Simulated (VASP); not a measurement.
# Pt (R-3m) in VASP: further runs, part 2 of 2

VASP 6.6.1. The steps go on from the part before.

**5. Single point, LDA (13.72 Å³/atom)**

This run uses another cell than the first one, of 13.72 Å³/atom.

Contents of INCAR:

```
SYSTEM = Pt
PREC = Accurate
ENCUT = 520
EDIFF = 1E-6
ISMEAR = 0
SIGMA = 0.15
LREAL = .False.
LASPH = .True.
NELM = 100
ALGO = Fast
ISIF = 2
LWAVE = .False.
LCHARG = .False.
GGA = CA
NBANDS = 11
```

Contents of KPOINTS:

```
Automatic mesh
0
Gamma
  22 22 22
  0 0 0
```

Contents of POSCAR:

```
Pt
1.0
   -1.1067641062      1.5357287856      1.5357287856
    1.5357287856     -1.1067641062      1.5357287856
    1.5357287856      1.5357287856     -1.1067641062
Pt
1
Direct
    0.0000000000      0.0000000000      0.0000000000
```

Potentials or basis: VASP PAW LDA potentials, release 64 (Pt).

Started as:

```bash
$ cat potpaw_LDA.64/Pt/POTCAR > POTCAR
$ mpirun -np 1 vasp_std > vasp.out
```

OUTCAR:

```text
SYSTEM = Pt
   PREC = Accurate
   ENCUT = 520
   EDIFF = 1E-6
   ISMEAR = 0
   LREAL = .False.
   LASPH = .True.
   NELM = 100
   ISIF = 2
   GGA = CA

 ion  position               nearest neighbor table
   1  0.000  0.000  0.000-

  LATTYP: Found a trigonal (rhomboedric) cell.
 ALAT       =     2.4375915557
 COS(alpha) =    -0.1751837620

  Lattice vectors:

 A1 = (  -1.1067641062,   1.5357287856,   1.5357287856)
 A2 = (   1.5357287856,  -1.1067641062,   1.5357287856)
 A3 = (   1.5357287856,   1.5357287856,  -1.1067641062)

Analysis of symmetry for initial positions (statically):
=====================================================================
 Subroutine PRICEL returns:
 Original cell was already a primitive cell.

 Routine SETGRP: Setting up the symmetry group for a
 trigonal (rhombohedral) supercell.

 Subroutine GETGRP returns: Found 12 space group operations
 (whereof 12 operations were pure point group operations)
 out of a pool of 12 trial point group operations.

The static configuration has the point symmetry D_3d.

Analysis of symmetry for dynamics (positions and initial velocities):
=====================================================================
 Subroutine PRICEL returns:
 Original cell was already a primitive cell.

 Routine SETGRP: Setting up the symmetry group for a
 trigonal (rhombohedral) supercell.

 Subroutine GETGRP returns: Found 12 space group operations
 (whereof 12 operations were pure point group operations)
 out of a pool of 12 trial point group operations.

The dynamic configuration has the point symmetry D_3d.

 Subroutine INISYM returns: Found 12 space group operations
 (whereof 12 operations are pure point group operations),
 and found     1 'primitive' translations

----------------------------------------------------------------------------------------

                                     Primitive cell

  volume of cell :      13.7190

[... 111 lines left out ...]
   GGA     = CA    functional components
   LHFCALC =     F    Hartree Fock is set to
   AEXX    =    0.0000 exact exchange contribution
   IVDW    =     0    specifies the selected vdW correction
   LEPSILON=     F    determine dielectric tensor
   LRPA    =     F    only Hartree local field effects (RPA)
 non-spin polarized calculation
 RMM-DIIS sequential band-by-band and
 Gauss-broadening in eV      SIGMA  =   0.15
  energy-cutoff  :      520.00
  volume of cell :       13.72
 maximum number of plane-waves:       389
   NGX =  9   NGY =  9   NGZ =  9

 number of electron      10.0000000 magnetization

 Free energy of the ion-electron system (eV)
  ---------------------------------------------------
  ext. energy  EPLUGINS =         0.00000000
  ---------------------------------------------------
  free energy    TOTEN  =        -6.44414478 eV

  energy without entropy =       -6.42960574  energy(sigma->0) =       -6.43687526

 E-fermi :  12.8653     XC(G=0): -14.1375

 val. band max:       12.8644795299   @ k =  -0.4545   0.0455   0.0455
 cond. band min:      12.8665457333   @ k =   0.2273   0.0909  -0.0000
 fundamental gap:      0.0020662034
 Fermi energy:        12.8653224078

 k-point     1 :       0.0000    0.0000    0.0000
  band No.  band energies     occupation
      1       1.8390      2.00000
      2       5.6419      2.00000
      3       5.6419      2.00000
      4      12.3408      2.00000
      5      13.1140      0.01907
      6      13.1140      0.01907
      7      28.3881      0.00000
      8      28.3881      0.00000
      9      34.3022      0.00000
     10      35.7669      0.00000
     11      40.0456      0.00000
[... 309 lines left out ...]
 k-point    24 :      -0.4545    0.0455   -0.0000
  band No.  band energies     occupation
      1       4.8106      2.00000
      2       5.8864      2.00000
      3      10.0444      2.00000
      4      11.4371      2.00000
      5      12.4257      1.99997
      6      13.2519      0.00027
      7      19.9215      0.00000
      8      28.9400      0.00000
      9      32.9401      0.00000
     10      35.3108      0.00000
     11      41.2655      0.00000

 [... further k-points ...]

------------------------ aborting loop because EDIFF is reached ----------------------------------------

  FORCE on cell =-STRESS in cart. coord.  units (eV):
  Direction    XX          YY          ZZ          XY          YZ          ZX
  --------------------------------------------------------------------------------------
  -------------------------------------------------------------------------------------
  Total        6.1372803      6.1372803      6.1372803     -0.7899412     -0.7899412     -0.7899412
  in kB      716.7440291    716.7440291    716.7440291    -92.2535034    -92.2535034    -92.2535034
  external PRESSURE =     716.7440291 kB  Pullay stress =       0.0000000 kB

 VOLUME and BASIS-vectors are now :
 -----------------------------------------------------------------------------
  energy-cutoff  :      520.00
  volume of cell :       13.72
      direct lattice vectors                 reciprocal lattice vectors
    -1.106764106  1.535728786  1.535728786    -0.082625273  0.295805263  0.295805263
     1.535728786 -1.106764106  1.535728786     0.295805263 -0.082625273  0.295805263
     1.535728786  1.535728786 -1.106764106     0.295805263  0.295805263 -0.082625273

 POSITION                                       TOTAL-FORCE (eV/Angst)
 -----------------------------------------------------------------------------------
      0.00000      0.00000      0.00000         0.000000     -0.000000      0.000000
 -----------------------------------------------------------------------------------
    total drift:                               -0.000000      0.000000      0.000000

  FREE ENERGIE OF THE ION-ELECTRON SYSTEM (eV)
  ---------------------------------------------------
  free  energy   TOTEN  =        -6.4441447819 eV

  energy  without entropy=       -6.4296057416  energy(sigma->0) =       -6.43687526
```

OSZICAR:

```text
N       E                     dE             d eps       ncg     rms          rms(c)
DAV:   1     0.406957692995E+02    0.40696E+02   -0.54707E+03 22848   0.854E+02
DAV:   2    -0.616732884279E+01   -0.46863E+02   -0.45106E+02 26030   0.184E+02
DAV:   3    -0.677886423109E+01   -0.61154E+00   -0.60840E+00 26608   0.199E+01
DAV:   4    -0.678132784155E+01   -0.24636E-02   -0.24634E-02 25966   0.146E+00
DAV:   5    -0.678134649543E+01   -0.18654E-04   -0.18655E-04 26664   0.116E-01    0.192E+01
RMM:   6    -0.650551154521E+01    0.27583E+00   -0.18165E-01 22775   0.367E+00    0.105E+01
RMM:   7    -0.644876520006E+01    0.56746E-01   -0.58294E-02 23692   0.218E+00    0.237E+00
RMM:   8    -0.644414883543E+01    0.46164E-02   -0.10072E-02 24547   0.937E-01    0.344E-01
RMM:   9    -0.644412948880E+01    0.19347E-04   -0.71797E-04 27202   0.208E-01    0.888E-02
RMM:  10    -0.644414223550E+01   -0.12747E-04   -0.12949E-04 27349   0.826E-02    0.112E-01
RMM:  11    -0.644414576419E+01   -0.35287E-05   -0.32374E-05 26235   0.476E-02    0.449E-02
RMM:  12    -0.644414478192E+01    0.98228E-06   -0.42267E-06 24526   0.162E-02
   1 F= -.64441448E+01 E0= -.64368753E+01  d E =-.145390E-01
```

Wall time 1.7 min (1 thread of Intel Xeon Platinum 8375C at 2.90GHz (Ice Lake), shared host); peak memory 0.25 GiB.

What came out:

* Free energy: -6.4441 eV
* Pressure: 71.7 GPa
* Band gap on the k mesh: zero (bands 5 and 6 overlap by 3.92 eV)

Caveat: the cell stands under pressure; spin-orbit coupling is left out, which moves the levels of the heavy elements.

**6. Overview**

```tsv
cell	gap on the mesh (eV)	pressure (GPa)
a = 2.473 Å, angles 105.4°, 1 atom	none	72.1
a = 2.889 Å, angles 114.8°, 1 atom	none	140.4
a = 2.399 Å, angles 86.0°, 1 atom	none	85.0
a = 2.438 Å, angles 100.1°, 1 atom	none	71.7
```

Alike in all rows: task single point; level LDA; potentials or basis VASP PAW LDA potentials, release 64 (Pt); no spin polarisation; k mesh 22 × 22 × 22; cutoff (eV) 520; smearing gaussian 0.15 eV.

Caveats: the cell stands under pressure; spin-orbit coupling is left out, which moves the levels of the heavy elements.

Absolute energies hang on the potentials; compare differences alone.
